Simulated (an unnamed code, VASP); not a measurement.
**In4Sb3As in VASP and in the unnamed code**

INCAR

```
  ALGO = Normal
  EDIFF = 1E-6
  ENCUT = 520
  GGA = PE
  ISIF = 2
  ISMEAR = 0
  LASPH = True
  LCHARG = False
  LREAL = False
  LWAVE = False
  NBANDS = 46
  NELM = 100
  PREC = Accurate
  SIGMA = 0.1
```

The input KPOINTS:

```
k-points
0
Gamma
  4 4 2
```

POSCAR

```
In4Sb3As
1.0
    4.2438686800      0.0000000000      0.0000000000
    0.0000000000      4.2438686800      0.0000000000
    0.0000000000      0.0000000000     12.0034732800
In Sb As
4 3 1
Direct
    0.5000000000      0.0000000000      0.8750000000
    0.0000000000      0.5000000000      0.1250000000
    0.5000000000      0.0000000000      0.3750000000
    0.0000000000      0.5000000000      0.6250000000
    0.0000000000      0.0000000000      0.2500000000
    0.5000000000      0.5000000000      0.5000000000
    0.0000000000      0.0000000000      0.7500000000
    0.5000000000      0.5000000000      0.0000000000
```

Input for the unnamed code:

```yaml
crystal:
  lattice:
    - [4.24386868, 0.0, 0.0]
    - [0.0, 4.24386868, 0.0]
    - [0.0, 0.0, 12.00347328]
  atoms:
    - { symbol: In, position: [0.5, 0.0, 0.875] }
    - { symbol: In, position: [0.0, 0.5, 0.125] }
    - { symbol: In, position: [0.5, 0.0, 0.375] }
    - { symbol: In, position: [0.0, 0.5, 0.625] }
    - { symbol: Sb, position: [0.0, 0.0, 0.25] }
    - { symbol: Sb, position: [0.5, 0.5, 0.5] }
    - { symbol: Sb, position: [0.0, 0.0, 0.75] }
    - { symbol: As, position: [0.5, 0.5, 0.0] }
basis:
  ecutwfc: 420
kpoints:
  mp_grid: { grid: [4, 4, 2] }
hamiltonian:
  xc: pbe
scf:
  occupations: { method: gaussian, width: 0.1 }
  lower_state_search: "off"
output:
  forces: true
  stress: true
  eigenvalues: true
```

Alike in both runs: task single point; functional PBE; k mesh 4 × 4 × 2; occupations gaussian, width 0.1 eV; no spin polarisation.

|  | VASP | unnamed code |
| --- | --- | --- |
| version | VASP 6.6.1 | unnamed code |
| potentials or method | VASP PAW PBE potentials, release 64 (In_d, Sb, As) | scalar-relativistic, plane waves, PAW |
| plane-wave cutoff (eV) | 520 | 420 |
| valence electrons in the cell | 72 | 112 |

```csv
,VASP,unnamed code,unnamed code less VASP
gap on the k mesh at the Fermi level (eV),0.68,0.68,-0.001
least direct gap on the mesh (eV),0.68,0.68,-0.001
pressure (GPa),18.5,18.5,+0.01
"traceless stress, the component that is largest in VASP (GPa)",-0.67,-0.67,+0.002
rms of the force components (eV/Å),0.468,0.472,+0.0040
```

Atom by atom the forces differ by 0.004 eV/Å (rms over components). VASP's potentials hold 72 valence electrons a cell and the unnamed code's 112, so a difference there can come from the potentials and not from the codes.

Neither program's run includes spin-orbit coupling.

Run times:

|  | VASP | unnamed code |
| --- | --- | --- |
| wall time | not given | 11 s |
| run on | 1 core | 1 thread |
| processor | Intel Xeon Platinum 8559C (Emerald Rapids) | Arm Neoverse V2 |
| launch command | `mpirun -np 1 vasp_std > vasp.out` | `dft run input.yaml --threads 1 --pin off --max-ram 2560MiB --backend cpu --events-out ev --progress --plain --runs-dir out` |

Each run was timed once on a host shared with other jobs, which can slow it. A run may also have computed things that aren't shown. The unnamed code was a development build.
